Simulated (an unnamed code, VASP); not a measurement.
GaN: VASP beside the unnamed code

Contents of INCAR:

```
PREC = Accurate ; ENCUT = 520
EDIFF = 1E-6 ; ISMEAR = 0
SIGMA = 0.05 ; LREAL = F
LASPH = T ; NELM = 60
ALGO = Normal ; ISIF = 2
LWAVE = F ; LCHARG = F
GGA = PE ; NBANDS = 16
```

KPOINTS

```
regular mesh
0
Gamma
  12 12 12
```

File POSCAR:

```
GaN
1.0
    0.5543561863      2.5824885750      2.5824885750
    2.5824885750      0.5543561863      2.5824885750
    2.5824885750      2.5824885750      0.5543561863
Ga N
1 1
Direct
    0.0000000000      0.0000000000      0.0000000000
    0.7500000000      0.7500000000      0.7500000000
```

Input for the unnamed code:

```yaml
crystal:
  lattice:
    - [0.5543561863, 2.582488575, 2.582488575]
    - [2.582488575, 0.5543561863, 2.582488575]
    - [2.582488575, 2.582488575, 0.5543561863]
  atoms:
    - { symbol: Ga, position: [0.0, 0.0, 0.0] }
    - { symbol: "N", position: [0.75, 0.75, 0.75] }
basis:
  ecutwfc: 420
kpoints:
  mp_grid: { grid: [12, 12, 12] }
hamiltonian:
  xc: pbe
scf:
  occupations: { method: gaussian, width: 0.05 }
output:
  forces: true
  stress: true
  eigenvalues: true
```

Alike in both runs: task single point; functional PBE; k mesh 12 × 12 × 12; occupations gaussian, width 0.05 eV; no spin polarisation.

|  | VASP | unnamed code |
| --- | --- | --- |
| version | VASP 6.6.1 | unnamed code |
| potentials or method | VASP PAW PBE potentials, release 64 (Ga_d, N), cutoff 520 eV | scalar-relativistic, plane waves, PAW |
| valence electrons in the cell | 18 | 18 |

```csv
,VASP,unnamed code,unnamed code less VASP
gap on the k mesh at the Fermi level (eV),none,none,-
pressure (GPa),24.2,24.3,+0.06
"traceless stress, the component that is largest in VASP (GPa)",-28.92,-28.81,+0.115
rms of the force components (eV/Å),0.044,0.056,+0.0115
```

Atom by atom the forces differ by 0.011 eV/Å (rms over components). A gap of «none» marks a metal or a gap that the smearing closes.

How long it took:

|  | VASP | unnamed code |
| --- | --- | --- |
| wall time | not given | 3 s |
| run on | 1 core | 1 thread |
| processor | Intel Xeon Platinum 8259CL (Skylake/Cascade Lake) | Intel Xeon 6975P-C (Granite Rapids) |
| launch command | `mpirun -np 1 vasp_std > vasp.out` | `dft run input.yaml --threads 1 --pin off --max-ram 2560MiB --backend cpu --events-out ev --progress --plain --runs-dir out` |

Each time is that of a single run on a shared host, so it is rough. A time includes anything else that the run computed. The unnamed code was a development build. These times show the scale of the cost.
